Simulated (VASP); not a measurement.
# ZrN in VASP: further runs

The runs below take ZrN through single point, relaxation of the atoms, with PBE.

Program: VASP 6.6.1. These are calculated values, not measurements. Logs are shortened: lines on timing, memory, paths and dates and some standing lists are left out, and cuts for length are marked.

### 1 The cell of the first run

The cell holds a slab with vacuum, 8 atoms: a = 3.249 Å, b = 3.249 Å, c = 20.893 Å, α = 90.00°, β = 90.00°, γ = 90.00°.

### 2 Single point, PBE

Contents of INCAR:

```
SYSTEM = ZrN
PREC     = Accurate       ! precision mode
ENCUT    = 520            ! plane-wave cutoff, eV
EDIFF    = 1E-6           ! SCF threshold, eV
ISMEAR   = 1              ! smearing method
SIGMA    = 0.1            ! smearing width, eV
LREAL    = .FALSE.        ! projectors in reciprocal space
LASPH    = .TRUE.         ! aspherical terms in the spheres
NELM     = 100            ! most SCF steps
ALGO     = Normal         ! electronic algorithm
ISIF     = 2              ! what is computed and relaxed
LWAVE    = .FALSE.        ! write WAVECAR
LCHARG   = .TRUE.         ! write CHGCAR
LDIPOL   = .TRUE.       
IDIPOL   = 3            
DIPOL    = 0.5 0.5 0.500
GGA      = PE             ! functional
LELF     = .TRUE.         ! ELF
LVHAR    = .TRUE.       
LVACPOTAV= .TRUE.       
NBANDS   = 44             ! bands
```

Contents of KPOINTS:

```
Automatic mesh
0
G
  12 12 1
  0 0 0
```

Contents of POSCAR:

```
ZrN
1.0
    3.2492474845      0.0000000000      0.0000000000
    0.0000000000      3.2492474845      0.0000000000
    0.0000000000      0.0000000000     20.8926948376
Zr N
4 4
Direct
    0.0000000000      0.0000000000      0.3402992385
    0.5000000000      0.5000000000      0.4458147643
    0.0000000000      0.0000000000      0.5541852404
    0.5000000000      0.5000000000      0.6597007615
    0.5000000000      0.5000000000      0.3328477915
    0.0000000000      0.0000000000      0.4437721147
    0.5000000000      0.5000000000      0.5562278787
    0.0000000000      0.0000000000      0.6671522105
```

Potentials or basis: VASP PAW PBE potentials, release 64 (Zr_sv, N).

Run with:

```
$ cat potpaw_PBE.64/Zr_sv/POTCAR potpaw_PBE.64/N/POTCAR > POTCAR
$ mpirun -np 1 vasp_std > vasp.out
```

OUTCAR:

```text
SYSTEM = ZrN
   PREC = Accurate
   ENCUT = 520
   EDIFF = 1E-6
   ISMEAR = 1
   LREAL = .FALSE.
   LASPH = .TRUE.
   NELM = 100
   ISIF = 2
   GGA = PE

 ion  position               nearest neighbor table
   1  0.000  0.000  0.340-   6 2.16   5 2.30   5 2.30   5 2.30   5 2.30   2 3.18   2 3.18   2 3.18
                             2 3.18
   2  0.500  0.500  0.446-   6 2.30   6 2.30   6 2.30   6 2.30   7 2.31   5 2.36   1 3.18   1 3.18
                             1 3.18   1 3.18   3 3.23   3 3.23   3 3.23   3 3.23
   3  0.000  0.000  0.554-   7 2.30   7 2.30   7 2.30   7 2.30   6 2.31   8 2.36   4 3.18   4 3.18
                             4 3.18   4 3.18   2 3.23   2 3.23   2 3.23   2 3.23
   4  0.500  0.500  0.660-   7 2.16   8 2.30   8 2.30   8 2.30   8 2.30   3 3.18   3 3.18   3 3.18
                             3 3.18
   5  0.500  0.500  0.333-   1 2.30   1 2.30   1 2.30   1 2.30   2 2.36
   6  0.000  0.000  0.444-   1 2.16   2 2.30   2 2.30   2 2.30   2 2.30   3 2.31
   7  0.500  0.500  0.556-   4 2.16   3 2.30   3 2.30   3 2.30   3 2.30   2 2.31
   8  0.000  0.000  0.667-   4 2.30   4 2.30   4 2.30   4 2.30   3 2.36

  LATTYP: Found a simple tetragonal cell.
 ALAT       =     3.2492474845
 C/A-ratio  =     6.4300103139

  Lattice vectors:

 A1 = (   3.2492474845,   0.0000000000,   0.0000000000)
 A2 = (   0.0000000000,   3.2492474845,   0.0000000000)
 A3 = (   0.0000000000,   0.0000000000,  20.8926948376)

Analysis of symmetry for initial positions (statically):
=====================================================================
 Subroutine PRICEL returns:
 Original cell was already a primitive cell.

 Routine SETGRP: Setting up the symmetry group for a
 simple tetragonal supercell.

 Subroutine GETGRP returns: Found 16 space group operations
 (whereof  8 operations were pure point group operations)
 out of a pool of 16 trial point group operations.

The static configuration has the point symmetry C_4v.
 The point group associated with its full space group is D_4h.

Analysis of symmetry for dynamics (positions and initial velocities):
=====================================================================
 Subroutine PRICEL returns:
 Original cell was already a primitive cell.

 Routine SETGRP: Setting up the symmetry group for a
 simple tetragonal supercell.

 Subroutine GETGRP returns: Found 16 space group operations
 (whereof  8 operations were pure point group operations)
 out of a pool of 16 trial point group operations.

The dynamic configuration has the point symmetry C_4v.
 The point group associated with its full space group is D_4h.

 Subroutine INISYM returns: Found 16 space group operations
 (whereof  8 operations are pure point group operations),
 and found     1 'primitive' translations

----------------------------------------------------------------------------------------

                                     Primitive cell

  volume of cell :     220.5769

  direct lattice vectors                    reciprocal lattice vectors
     3.249247485  0.000000000  0.000000000     0.307763568  0.000000000  0.000000000
     0.000000000  3.249247485  0.000000000     0.000000000  0.307763568  0.000000000
     0.000000000  0.000000000 20.892694838     0.000000000  0.000000000  0.047863620

  length of vectors
     3.249247485  3.249247485 20.892694838     0.307763568  0.307763568  0.047863620

  position of ions in fractional coordinates (direct lattice)
     0.000000000  0.000000000  0.340299239
     0.500000000  0.500000000  0.445814764
     0.000000000  0.000000000  0.554185240
     0.500000000  0.500000000  0.659700761
     0.500000000  0.500000000  0.332847792
     0.000000000  0.000000000  0.443772115
     0.500000000  0.500000000  0.556227879
     0.000000000  0.000000000  0.667152210

  ion indices of the primitive-cell ions
   primitive index   ion index
                 1           1
                 2           2
                 3           3
                 4           4
                 5           5
                 6           6
                 7           7
                 8           8

----------------------------------------------------------------------------------------

 KPOINTS: Automatic mesh

Automatic generation of k-mesh.
 Grid dimensions read from file:
 generate k-points for:   12   12    1

 Generating k-lattice:

  Cartesian coordinates                     Fractional coordinates (reciprocal lattice)
     0.025646964  0.000000000  0.000000000     0.083333333  0.000000000  0.000000000
     0.000000000  0.025646964  0.000000000     0.000000000  0.083333333  0.000000000
     0.000000000  0.000000000  0.047863620     0.000000000  0.000000000  1.000000000

  Length of vectors
     0.025646964  0.025646964  0.047863620

  Shift w.r.t. Gamma in fractional coordinates (k-lattice)
     0.000000000  0.000000000  0.000000000

 Subroutine IBZKPT returns following result:
 ===========================================

 Found     28 irreducible k-points:

 Following reciprocal coordinates:
            Coordinates               Weight
  0.000000  0.000000  0.000000      1.000000
  0.083333  0.000000  0.000000      4.000000
  0.166667  0.000000  0.000000      4.000000
  0.250000  0.000000  0.000000      4.000000
  0.333333  0.000000  0.000000      4.000000
  0.416667  0.000000  0.000000      4.000000
[... 16 lines left out ...]
  0.333333  0.333333  0.000000      4.000000
  0.416667  0.333333  0.000000      8.000000
 [... further k-points ...]
   k-points           NKPTS =     28   k-points in BZ     NKDIM =     28   number of bands    NBANDS=     44
   number of dos      NEDOS =    301   number of ions     NIONS =      8
   total plane-waves  NPLWV =  92160
   dimension x,y,z NGX =    24 NGY =   24 NGZ =  160
   dimension x,y,z NGXF=    48 NGYF=   48 NGZF=  320
   ions per type =               4   4
   NGX,Y,Z   is equivalent  to a cutoff of  12.28, 12.28, 12.73 a.u.
   NGXF,Y,Z  is equivalent  to a cutoff of  24.56, 24.56, 25.46 a.u.
 SYSTEM =  ZrN
   PREC   = accura    normal or accurate (medium, high low for compatibility)
   ISTART =      0    job   : 0-new  1-cont  2-samecut
   ICHARG =      2    charge: 1-file 2-atom 10-const
   ISPIN  =      1    spin polarized calculation?
   LNONCOLLINEAR =      F non collinear calculations
   LSORBIT =      F    spin-orbit coupling
   LASPH  =      T    aspherical Exc in radial PAW
   ENCUT  =  520.0 eV  38.22 Ry    6.18 a.u.   6.04  6.04 38.85*2*pi/ulx,y,z
   NELM   =    100;   NELMIN=  2; NELMDL= -5     # of ELM steps
   EDIFF  = 0.1E-05   stopping-criterion for ELM
   LREAL  =      F    real-space projection
   EDIFFG = 0.1E-04   stopping-criterion for IOM
   NSW    =      0    number of steps for IOM
   IBRION =     -1    ionic relax: 0-MD 1-quasi-New 2-CG
   NFREE  =      0    steps in history (QN), initial steepest desc. (CG)
   ISIF   =      2    stress and relaxation
   ISYM   =      2    0-nonsym 1-usesym 2-fastsym
   POTIM  = 0.5000    time-step for ionic-motion
   TEBEG  =    0.0;   TEEND  =   0.0 temperature during run
   PSTRESS=    0.0 pullay stress
   NELECT =      68.0000    total number of electrons
   NUPDOWN=      -1.0000    fix difference up-down
   EMIN   =  10.00;   EMAX   =-10.00  energy-range for DOS
   EFERMI =   0.00;   METHOD = LEGACY
   ISMEAR =     1;   SIGMA  =   0.10  broadening in eV -4-tet -1-fermi 0-gaus
   EFERMI_NEDOS =   21; number of points for ismear=-14 and -15
   IALGO  =     38    algorithm
   IMIX   =      4    mixing-type and parameters
     AMIX     =   0.40;   BMIX     =  1.00
     AMIX_MAG =   1.60;   BMIX_MAG =  1.00
  volume/ion in A,a.u.               =      27.57       186.07
  Fermi-wavevector in a.u.,A,eV,Ry     =   1.105922  2.089889 16.640785  1.223063
  Thomas-Fermi vector in A             =   2.242416
   LORBIT       =      0    0 simple, 1 ext, 2 COOP (PROOUT), +10 PAW based schemes
   GGA     = PE    functional components
   LHFCALC =     F    Hartree Fock is set to
   AEXX    =    0.0000 exact exchange contribution
   IVDW    =     0    specifies the selected vdW correction
   LEPSILON=     F    determine dielectric tensor
   LRPA    =     F    only Hartree local field effects (RPA)
 non-spin polarized calculation
 Methfessel and Paxton  Order N= 1 SIGMA  =   0.10
  energy-cutoff  :      520.00
  volume of cell :      220.58
 maximum number of plane-waves:      5988
   NGX = 13   NGY = 13   NGZ = 77

 number of electron      67.9999998 magnetization

 dipolmoment           0.000000      0.000000     -0.000001 electrons x Angstroem

 Free energy of the ion-electron system (eV)
  ---------------------------------------------------
  ext. energy  EPLUGINS =         0.00000000
  ---------------------------------------------------
  free energy    TOTEN  =       -79.59743273 eV

  energy without entropy =      -79.59423503  energy(sigma->0) =      -79.59636683

 E-fermi :   4.0232     XC(G=0):  -6.3050

 val. band max:        4.0119883907   @ k =   0.0833   0.0833   0.0000
 cond. band min:       4.0461805718   @ k =   0.4167   0.0833   0.0000
 fundamental gap:      0.0341921811
 Fermi energy:         4.0232366898

 k-point     1 :       0.0000    0.0000    0.0000
  band No.  band energies     occupation
      1     -45.6867      2.00000
      2     -45.6813      2.00000
      3     -45.4756      2.00000
      4     -45.3824      2.00000
      5     -24.1534      2.00000
      6     -24.0900      2.00000
[... 36 lines left out ...]
     43       5.6909     -0.00000
     44       5.9851     -0.00000

 k-point     2 :       0.0833    0.0000    0.0000
  band No.  band energies     occupation
      1     -45.6826      2.00000
      2     -45.6777      2.00000
      3     -45.4719      2.00000
      4     -45.3816      2.00000
      5     -24.1425      2.00000
      6     -24.0985      2.00000
[... 36 lines left out ...]
     43       6.1301      0.00000
     44       6.2366      0.00000

 k-point     3 :       0.1667    0.0000    0.0000
  band No.  band energies     occupation
      1     -45.6714      2.00000
      2     -45.6677      2.00000
      3     -45.4616      2.00000
      4     -45.3797      2.00000
      5     -24.1298      2.00000
      6     -24.1144      2.00000
[... 976 lines left out ...]
     43       7.5453      0.00000
     44       7.5747      0.00000

 k-point    24 :       0.4167    0.3333    0.0000
  band No.  band energies     occupation
      1     -45.5970      2.00000
      2     -45.5969      2.00000
      3     -45.3714      2.00000
      4     -45.3585      2.00000
      5     -24.1095      2.00000
      6     -24.0980      2.00000
[... 36 lines left out ...]
     43       7.7661      0.00000
     44       7.9884      0.00000

 [... further k-points ...]
[... 5 lines left out ...]
  --------------------------------------------------------------------------------------
  -------------------------------------------------------------------------------------
  Total       -4.6105804     -4.6105804      0.0425410      0.0000000      0.0000000      0.0000000
  in kB      -33.4893053    -33.4893053      0.3090002      0.0000000      0.0000000      0.0000000
  external PRESSURE =     -22.2232035 kB  Pullay stress =       0.0000000 kB

 VOLUME and BASIS-vectors are now :
 -----------------------------------------------------------------------------
  energy-cutoff  :      520.00
  volume of cell :      220.58
      direct lattice vectors                 reciprocal lattice vectors
     3.249247485  0.000000000  0.000000000     0.307763568  0.000000000  0.000000000
     0.000000000  3.249247485  0.000000000     0.000000000  0.307763568  0.000000000
     0.000000000  0.000000000 20.892694838     0.000000000  0.000000000  0.047863620

 POSITION                                       TOTAL-FORCE (eV/Angst)
 -----------------------------------------------------------------------------------
      0.00000      0.00000      7.10977        -0.000000     -0.000000     -0.017734
      1.62462      1.62462      9.31427         0.000000      0.000000      0.004850
      0.00000      0.00000     11.57842        -0.000000     -0.000000     -0.004850
      1.62462      1.62462     13.78293         0.000000      0.000000      0.017734
      1.62462      1.62462      6.95409         0.000000      0.000000     -0.005089
      0.00000      0.00000      9.27160        -0.000000     -0.000000      0.005901
      1.62462      1.62462     11.62110         0.000000      0.000000     -0.005901
      0.00000      0.00000     13.93861        -0.000000     -0.000000      0.005089
 -----------------------------------------------------------------------------------
    total drift:                                0.000000     -0.000000     -0.000188

  FREE ENERGIE OF THE ION-ELECTRON SYSTEM (eV)
  ---------------------------------------------------
  free  energy   TOTEN  =       -79.5974327259 eV

  energy  without entropy=      -79.5942350341  energy(sigma->0) =      -79.59636683

 vacuum level on the upper side and lower side of the slab         6.196         6.196
```

Wall time 4.3 min (1 thread of AMD EPYC 9R45 (Zen 5), shared host); peak memory 0.38 GiB.

Results:

| Item | Value |
| --- | --- |
| Free energy | -79.5974 eV |
| Largest force | 0.018 eV/Å |
| Band gap on the k mesh | zero (bands 34 and 35 overlap by 2.64 eV) |

Forces on the atoms (eV/Å):
```
Zr   0.000  0.000 -0.018
Zr   0.000  0.000  0.005
Zr   0.000  0.000 -0.005
Zr   0.000  0.000  0.018
N    0.000  0.000 -0.005
N    0.000  0.000  0.006
N    0.000  0.000 -0.006
N    0.000  0.000  0.005
```

Levels at points of the mesh, in eV from the Fermi level:
| k point | band 32 | band 33 | band 34 | band 35 | band 36 | band 37 |
| --- | --- | --- | --- | --- | --- | --- |
| (0.00, 0.00, 0.00) | -2.46 | -2.37 | -2.37 | -1.46 | -0.60 | -0.01 |
| (0.50, 0.00, 0.00) | -4.39 | 1.05 | 1.05 | 1.99 | 1.99 | 2.33 |
| (0.50, 0.50, 0.00) | -2.98 | -2.70 | -2.70 | -0.40 | -0.40 | 1.91 |

[end of part 1 of 2]

The gap in the log of VASP goes by the Fermi energy; the results here count the filled bands.